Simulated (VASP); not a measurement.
# Bi (Fm-3m) in VASP: further runs

Runs on Bi. Level: PBEsol. Tasks: single point, relaxation of cell and atoms.

Program: VASP 6.6.1. These are calculated values, not measurements. Logs are shortened: lines on timing, memory, paths and dates and some standing lists are left out, and cuts for length are marked.

## (1) The cell of the first run

Symmetry: Fm-3m, No. 225, cubic system. Conventional cell: a = 4.939 Å, b = 4.939 Å, c = 4.939 Å, α = 90.00°, β = 90.00°, γ = 90.00°. Bi (site symmetry m-3m) has 12 Bi at 3.49 Å within 4.6 Å.

This isn't the form of Bi at room conditions, which is rhombohedral.

## (2) Single point, PBEsol

Contents of INCAR:

```
ALGO = Normal
EDIFF = 1E-6
ENCUT = 500
GGA = PS
GGA_COMPAT = False
ISIF = 2
ISMEAR = -1
LASPH = True
LCHARG = False
LREAL = False
LWAVE = False
NBANDS = 14
NELM = 120
PREC = Accurate
SIGMA = 0.1
```

Contents of KPOINTS:

```
k-points
0
Gamma
  15 15 15
```

Contents of POSCAR:

```
Bi
1.0
    0.0000000000      2.4696137026      2.4696137026
    2.4696137026      0.0000000000      2.4696137026
    2.4696137026      2.4696137026      0.0000000000
Bi
1
Direct
    0.0000000000      0.0000000000      0.0000000000
```

Potentials or basis: VASP PAW PBE potentials, release 64 (Bi_d).

Launch:

```console
$ cat potpaw_PBE.64/Bi_d/POTCAR > POTCAR
$ mpirun -np 1 vasp_std > vasp.out
```

OUTCAR:

```text
EDIFF = 1E-6
   ENCUT = 500
   GGA = PS
   ISIF = 2
   ISMEAR = -1
   LASPH = True
   LREAL = False
   NELM = 120
   PREC = Accurate

 ion  position               nearest neighbor table
   1  0.000  0.000  0.000-

  LATTYP: Found a face centered cubic cell.
 ALAT       =     4.9392274052

  Lattice vectors:

 A1 = (   0.0000000000,   2.4696137026,   2.4696137026)
 A2 = (   2.4696137026,   0.0000000000,   2.4696137026)
 A3 = (   2.4696137026,   2.4696137026,   0.0000000000)

Analysis of symmetry for initial positions (statically):
=====================================================================
 Subroutine PRICEL returns:
 Original cell was already a primitive cell.

 Routine SETGRP: Setting up the symmetry group for a
 face centered cubic supercell.

 Subroutine GETGRP returns: Found 48 space group operations
 (whereof 48 operations were pure point group operations)
 out of a pool of 48 trial point group operations.

The static configuration has the point symmetry O_h .

Analysis of symmetry for dynamics (positions and initial velocities):
=====================================================================
 Subroutine PRICEL returns:
 Original cell was already a primitive cell.

 Routine SETGRP: Setting up the symmetry group for a
 face centered cubic supercell.

 Subroutine GETGRP returns: Found 48 space group operations
 (whereof 48 operations were pure point group operations)
 out of a pool of 48 trial point group operations.

The dynamic configuration has the point symmetry O_h .

 Subroutine INISYM returns: Found 48 space group operations
 (whereof 48 operations are pure point group operations),
 and found     1 'primitive' translations

----------------------------------------------------------------------------------------

                                     Primitive cell

  volume of cell :      30.1243

  direct lattice vectors                    reciprocal lattice vectors
     0.000000000  2.469613703  2.469613703    -0.202460814  0.202460814  0.202460814
     2.469613703  0.000000000  2.469613703     0.202460814 -0.202460814  0.202460814
     2.469613703  2.469613703  0.000000000     0.202460814  0.202460814 -0.202460814

  length of vectors
     3.492561192  3.492561192  3.492561192     0.350672416  0.350672416  0.350672416

  position of ions in fractional coordinates (direct lattice)
     0.000000000  0.000000000  0.000000000

  ion indices of the primitive-cell ions
   primitive index   ion index
                 1           1

----------------------------------------------------------------------------------------

 KPOINTS: k-points

Automatic generation of k-mesh.
 Grid dimensions read from file:
 generate k-points for:   15   15   15

 Generating k-lattice:

  Cartesian coordinates                     Fractional coordinates (reciprocal lattice)
    -0.013497388  0.013497388  0.013497388     0.066666667  0.000000000  0.000000000
     0.013497388 -0.013497388  0.013497388     0.000000000  0.066666667  0.000000000
     0.013497388  0.013497388 -0.013497388     0.000000000  0.000000000  0.066666667

  Length of vectors
     0.023378161  0.023378161  0.023378161

  Shift w.r.t. Gamma in fractional coordinates (k-lattice)
     0.000000000  0.000000000  0.000000000

 Subroutine IBZKPT returns following result:
 ===========================================

 Found    120 irreducible k-points:

 Following reciprocal coordinates:
            Coordinates               Weight
  0.000000  0.000000  0.000000      1.000000
  0.066667  0.000000  0.000000      8.000000
  0.133333  0.000000  0.000000      8.000000
  0.200000  0.000000  0.000000      8.000000
  0.266667  0.000000  0.000000      8.000000
  0.333333  0.000000  0.000000      8.000000
[... 16 lines left out ...]
  0.133333  0.133333  0.000000      6.000000
  0.200000  0.133333  0.000000     24.000000
 [... further k-points ...]
   k-points           NKPTS =    120   k-points in BZ     NKDIM =    120   number of bands    NBANDS=     14
   number of dos      NEDOS =    301   number of ions     NIONS =      1
   total plane-waves  NPLWV =  21952
   dimension x,y,z NGX =    28 NGY =   28 NGZ =   28
   dimension x,y,z NGXF=    56 NGYF=   56 NGZF=   56
   ions per type =               1
   NGX,Y,Z   is equivalent  to a cutoff of  13.33, 13.33, 13.33 a.u.
   NGXF,Y,Z  is equivalent  to a cutoff of  26.66, 26.66, 26.66 a.u.
 SYSTEM =  unknown system
   PREC   = accura    normal or accurate (medium, high low for compatibility)
   ISTART =      0    job   : 0-new  1-cont  2-samecut
   ICHARG =      2    charge: 1-file 2-atom 10-const
   ISPIN  =      1    spin polarized calculation?
   LNONCOLLINEAR =      F non collinear calculations
   LSORBIT =      F    spin-orbit coupling
   LASPH  =      T    aspherical Exc in radial PAW
   ENCUT  =  500.0 eV  36.75 Ry    6.06 a.u.   6.37  6.37  6.37*2*pi/ulx,y,z
   NELM   =    120;   NELMIN=  2; NELMDL= -5     # of ELM steps
   EDIFF  = 0.1E-05   stopping-criterion for ELM
   LREAL  =      F    real-space projection
   EDIFFG = 0.1E-04   stopping-criterion for IOM
   NSW    =      0    number of steps for IOM
   IBRION =     -1    ionic relax: 0-MD 1-quasi-New 2-CG
   NFREE  =      0    steps in history (QN), initial steepest desc. (CG)
   ISIF   =      2    stress and relaxation
   ISYM   =      2    0-nonsym 1-usesym 2-fastsym
   POTIM  = 0.5000    time-step for ionic-motion
   TEBEG  =    0.0;   TEEND  =   0.0 temperature during run
   PSTRESS=    0.0 pullay stress
   NELECT =      15.0000    total number of electrons
   NUPDOWN=      -1.0000    fix difference up-down
   EMIN   =  10.00;   EMAX   =-10.00  energy-range for DOS
   EFERMI =   0.00;   METHOD = LEGACY
   ISMEAR =    -1;   SIGMA  =   0.10  broadening in eV -4-tet -1-fermi 0-gaus
   EFERMI_NEDOS =   21; number of points for ismear=-14 and -15
   IALGO  =     38    algorithm
   IMIX   =      4    mixing-type and parameters
     AMIX     =   0.40;   BMIX     =  1.00
     AMIX_MAG =   1.60;   BMIX_MAG =  1.00
  volume/ion in A,a.u.               =      30.12       203.29
  Fermi-wavevector in a.u.,A,eV,Ry     =   1.297576  2.452064 22.908186  1.683704
  Thomas-Fermi vector in A             =   2.428960
   LORBIT       =      0    0 simple, 1 ext, 2 COOP (PROOUT), +10 PAW based schemes
   GGA     = PS    functional components
   LHFCALC =     F    Hartree Fock is set to
   AEXX    =    0.0000 exact exchange contribution
   IVDW    =     0    specifies the selected vdW correction
   LEPSILON=     F    determine dielectric tensor
   LRPA    =     F    only Hartree local field effects (RPA)
 non-spin polarized calculation
  energy-cutoff  :      500.00
  volume of cell :       30.12
 maximum number of plane-waves:       785
 NGX is ok and might be reduce to    28

 number of electron      15.0000002 magnetization

 Free energy of the ion-electron system (eV)
  ---------------------------------------------------
  ext. energy  EPLUGINS =         0.00000000
  ---------------------------------------------------
  free energy    TOTEN  =        -4.17710716 eV

  energy without entropy =       -4.15564683  energy(sigma->0) =       -4.16637699

 E-fermi :   8.2728     XC(G=0): -10.5982

 val. band max:        8.2611631581   @ k =   0.4667   0.4000   0.0000
 cond. band min:       8.3016373934   @ k =   0.2667   0.2000   0.0000
 fundamental gap:      0.0404742353
 Fermi energy:         8.2728442542

 k-point     1 :       0.0000    0.0000    0.0000
  band No.  band energies     occupation
      1     -14.7977      2.00000
      2     -14.7977      2.00000
      3     -14.7977      2.00000
      4     -14.7175      2.00000
      5     -14.7175      2.00000
      6      -5.6093      2.00000
      7      13.4013      0.00000
      8      13.4013      0.00000
      9      13.4013      0.00000
     10      17.2897      0.00000
     11      17.4419      0.00000
     12      19.2198      0.00000
     13      19.2198      0.00000
     14      19.2198      0.00000

 k-point     2 :       0.0667    0.0000    0.0000
  band No.  band energies     occupation
      1     -14.7972      2.00000
      2     -14.7938      2.00000
      3     -14.7938      2.00000
      4     -14.7176      2.00000
      5     -14.7176      2.00000
      6      -5.5294      2.00000
      7      12.4255      0.00000
      8      13.3038      0.00000
      9      13.3038      0.00000
     10      16.9105      0.00000
     11      18.0379      0.00000
     12      19.3930      0.00000
     13      19.3930      0.00000
     14      20.2551      0.00000

 k-point     3 :       0.1333    0.0000    0.0000
  band No.  band energies     occupation
      1     -14.7958      2.00000
      2     -14.7846      2.00000
      3     -14.7846      2.00000
      4     -14.7160      2.00000
      5     -14.7160      2.00000
      6      -5.2912      2.00000
      7      10.5508      0.00000
      8      13.0489      0.00000
      9      13.0489      0.00000
     10      16.4109      0.00000
     11      19.1059      0.00000
     12      19.7925      0.00000
     13      19.7925      0.00000
     14      20.3833      0.00000
[... 324 lines left out ...]
 k-point    23 :       0.1333    0.1333    0.0000
  band No.  band energies     occupation
      1     -14.8120      2.00000
      2     -14.7683      2.00000
      3     -14.7683      2.00000
      4     -14.7325      2.00000
      5     -14.7052      2.00000
      6      -5.1850      2.00000
      7      11.1579      0.00000
      8      12.0643      0.00000
      9      12.0643      0.00000
     10      15.8627      0.00000
     11      17.9480      0.00000
     12      20.5138      0.00000
     13      21.1089      0.00000
     14      21.1090      0.00000

 k-point    24 :       0.2000    0.1333    0.0000
  band No.  band energies     occupation
      1     -14.8159      2.00000
      2     -14.7572      2.00000
      3     -14.7554      2.00000
      4     -14.7356      2.00000
      5     -14.6968      2.00000
      6      -4.8973      2.00000
      7       9.7304      0.00000
      8      11.5887      0.00000
      9      11.8104      0.00000
     10      15.7678      0.00000
     11      17.1206      0.00000
     12      20.4180      0.00000
     13      21.7174      0.00000
     14      21.9062      0.00000

 [... further k-points ...]

------------------------ aborting loop because EDIFF is reached ----------------------------------------

  FORCE on cell =-STRESS in cart. coord.  units (eV):
  Direction    XX          YY          ZZ          XY          YZ          ZX
  --------------------------------------------------------------------------------------
  -------------------------------------------------------------------------------------
  Total       -0.0102575     -0.0102575     -0.0102575      0.0000000     -0.0000000     -0.0000000
  in kB       -0.5455508     -0.5455508     -0.5455508      0.0000000     -0.0000000     -0.0000000
  external PRESSURE =      -0.5455508 kB  Pullay stress =       0.0000000 kB

 VOLUME and BASIS-vectors are now :
 -----------------------------------------------------------------------------
  energy-cutoff  :      500.00
  volume of cell :       30.12
      direct lattice vectors                 reciprocal lattice vectors
     0.000000000  2.469613703  2.469613703    -0.202460814  0.202460814  0.202460814
     2.469613703  0.000000000  2.469613703     0.202460814 -0.202460814  0.202460814
     2.469613703  2.469613703  0.000000000     0.202460814  0.202460814 -0.202460814

 POSITION                                       TOTAL-FORCE (eV/Angst)
 -----------------------------------------------------------------------------------
      0.00000      0.00000      0.00000        -0.000000      0.000000     -0.000000
 -----------------------------------------------------------------------------------
    total drift:                               -0.000000     -0.000000     -0.000000

  FREE ENERGIE OF THE ION-ELECTRON SYSTEM (eV)
  ---------------------------------------------------
  free  energy   TOTEN  =        -4.1771071596 eV

  energy  without entropy=       -4.1556468290  energy(sigma->0) =       -4.16637699
```

It took 43 s on 1 thread of Intel Xeon 8481C, shared host; peak memory 0.18 GiB.

What came out:

| Property | Result |
| --- | --- |
| Free energy | -4.1771 eV |
| Pressure | -0.1 GPa |
| Band gap on the k mesh | zero (an odd number of electrons rules out a gap without spin polarisation) |

Levels at points of the mesh, in eV from the Fermi level:
```csv
k point,band 5,band 6,band 7,band 8,band 9,band 10
"(0.00, 0.00, 0.00)",-22.99,-13.88,5.13,5.13,5.13,9.02
```

Caveat: the PAW data sets were made with another functional, which shifts forces and pressure a little; spin-orbit coupling is left out, which moves the levels of the heavy elements.

## (3) Relaxation of cell and atoms, PBEsol

This run uses another cell than the first one, of 32.00 Å³/atom.

Contents of INCAR:

```
PREC = Accurate
ENCUT = 500
EDIFF = 1E-7
ISMEAR = -1
SIGMA = 0.1
LREAL = F
LASPH = T
NELM = 120
ALGO = Normal
ISIF = 3
LWAVE = F
LCHARG = F
GGA = PS
IBRION = 2
NSW = 60
EDIFFG = -0.005
GGA_COMPAT = F
NELMIN = 4
```

Contents of KPOINTS:

```
regular mesh
0
Gamma
  15 15 15
```

Contents of POSCAR:

```
Bi
1.0
    0.0000000000      2.5198420998      2.5198420998
    2.5198420998      0.0000000000      2.5198420998
    2.5198420998      2.5198420998      0.0000000000
Bi
1
Direct
    0.0000000000      0.0000000000      0.0000000000
```

Potentials or basis: VASP PAW PBE potentials, release 64 (Bi_d).

Launch:

```console
$ cat potpaw_PBE.64/Bi_d/POTCAR > POTCAR
$ mpirun -np 1 vasp_std > vasp.out
```

Run time: 96 s. Hardware: 1 thread of Intel Xeon 8481C, shared host; peak memory 0.19 GiB.

It converged, with:

```yaml
Free_energy: -4.1781 eV
Relaxed_volume: 30.09 Å³/atom
Relaxed_cell: a = 3.491 Å, b = 3.491 Å, c = 3.491 Å, α = 60.00°, β = 60.00°, γ = 60.00°
Space_group_after_relaxing_to_0.1_Å: Fm-3m (No. 225)
Energy_gained_by_relaxing: 19.9 meV/atom
Ionic_steps: 3
Pressure_after_relaxing: 0.0 GPa
Band_gap_on_the_k_mesh: zero (an odd number of electrons rules out a gap without spin polarisation)
```

Step by step:
| step | energy change (eV) | largest force (eV/Å) | pressure (GPa) | volume (Å³) |
| --- | --- | --- | --- | --- |
| 1 | 0.0000 | 0.0000 | -3.15 | 32.00 |
| 2 | -0.0144 | 0.0000 | 1.99 | 29.17 |
| 3 | -0.0199 | 0.0000 | -0.01 | 30.09 |

Final structure:
```xyz
1
Lattice="0.0000 2.4687 2.4687 2.4687 0.0000 2.4687 2.4687 2.4687 0.0000" Properties=species:S:1:pos:R:3 pbc="T T T"
Bi    0.0000    0.0000    0.0000
```

Levels at points of the mesh, in eV from the Fermi level:
```tsv
k point	band 4	band 5	band 6	band 7	band 8	band 9	band 10	band 11
(0.00, 0.00, 0.00)	-22.99	-22.99	-13.89	5.14	5.14	5.14	9.02	9.18
```

Caveat: the PAW data sets were made with another functional, which shifts forces and pressure a little; spin-orbit coupling is left out, which moves the levels of the heavy elements.

The gap in the log of VASP goes by the Fermi energy; the results here count the filled bands.